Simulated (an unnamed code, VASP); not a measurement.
**One calculation of SiGe, two programs**

```
CELL_PARAMETERS angstrom
0.00000 -2.77225 -2.77225
0.00000 2.77225 -2.77225
5.54450 0.00000 0.00000
ATOMIC_POSITIONS crystal
Ge 0.50000 0.50000 0.50570
Ge 0.50000 0.00000 0.24430
Si 0.00000 0.00000 0.99465
Si 0.00000 0.50000 0.75535
```

Alike in both runs: functional PBEsol; k mesh 10 × 10 × 6; occupations gaussian, width 0.02 eV; no spin polarisation.

The unnamed code relaxed the structure, and its values are those at the end. VASP's run is a single point on that final structure, the one shown.

```csv
,VASP,unnamed code
version,VASP 6.6.1,unnamed code
potentials or method,"VASP PAW PBE potentials, release 64 (Ge_d, Si)","scalar-relativistic, plane waves, PAW"
plane-wave cutoff (eV),500,420
valence electrons in the cell,36,36
```

|  | VASP | unnamed code | unnamed code less VASP |
| --- | --- | --- | --- |
| gap on the k mesh at the Fermi level (eV) | 0.29 | 0.29 | +0.003 |
| least direct gap on the mesh (eV) | 0.49 | 0.49 | +0.002 |
| pressure (GPa) | -0.1 | -0.1 | +0.04 |
| rms of the force components (eV/Å) | 0.005 | 0.001 | -0.0039 |

VASP's potentials were made for PBE, not for PBEsol, and the unnamed code warns of the same on its side. With one functional, cell and mesh, what is left measures potentials, basis and numerics. The unnamed code's warnings: stress scf threshold loose.

Time and hardware:

|  | unnamed code | VASP |
| --- | --- | --- |
| wall time | 14 s | not given |
| run on | 2 threads | 1 core |
| processor | Intel Xeon 6975P-C (Granite Rapids) | virtual AMD Turin |
| launch command | `dft run input.yaml --threads 2 --pin off --max-ram 5120MiB --backend cpu --events-out ev --progress --plain --runs-dir out` | `mpirun -np 1 vasp_std > vasp.out` |

Each run was timed once on a shared host, so it is rough. The unnamed code's time covers its whole relaxation, of 4 steps. The unnamed code was a development build.
